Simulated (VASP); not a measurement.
Here is a VASP 6.6.1 calculation.

File INCAR:

```
  PREC = Accurate
  ENCUT = 600
  EDIFF = 1E-7
  ISMEAR = 0
  SIGMA = 0.01
  LREAL = F
  LASPH = T
  NELM = 120
  ALGO = Normal
  ISIF = 3
  LWAVE = F
  LCHARG = F
  GGA = CA
  IBRION = 2
  NSW = 80
  EDIFFG = -0.01
  PSTRESS = 400.0
  GGA_COMPAT = F
  NELMIN = 4
```

File KPOINTS:

```
Automatic mesh
0
Gamma
  8 8 5
```

Contents of POSCAR:

```
AlN
1.0
    3.1130000000      0.0000000000      0.0000000000
   -1.5565000000      2.6959370000      0.0000000000
    0.0000000000      0.0000000000      4.9810000000
Al N
2 2
Direct
    0.3333333333      0.6666666667      0.0000000000
    0.6666666667      0.3333333333      0.5000000000
    0.3333333333      0.6666666667      0.3800000000
    0.6666666667      0.3333333333      0.8800000000
```

Potentials or basis: VASP PAW LDA potentials, release 64 (Al, N).

The run is started by

```sh
$ cat potpaw_LDA.64/Al/POTCAR potpaw_LDA.64/N/POTCAR > POTCAR
$ mpirun -np 1 vasp_std > vasp.out
```

(1) Estimate the relaxed cell.

(2) Estimate the relaxed volume.

(3) Estimate the band gap on the k mesh.

Answers

(1) a = 2.964 Å, b = 2.964 Å, c = 4.656 Å, α = 90.00°, β = 90.00°, γ = 120.00°.

(2) 8.86 Å³/atom.

(3) 5.08 eV (least direct gap 5.60 eV).

Caveat: the cell is relaxed towards a set pressure, so the run minimises the enthalpy, not the energy; the volume moved by over 15 % at a fixed basis, so the end points are rough.

Run time: the LDA cell relaxation behind this (4 atoms in its input) took 82 s (wall time) on one MPI rank of Intel Xeon (Emerald Rapids). The host was shared with other jobs, which can slow a run.
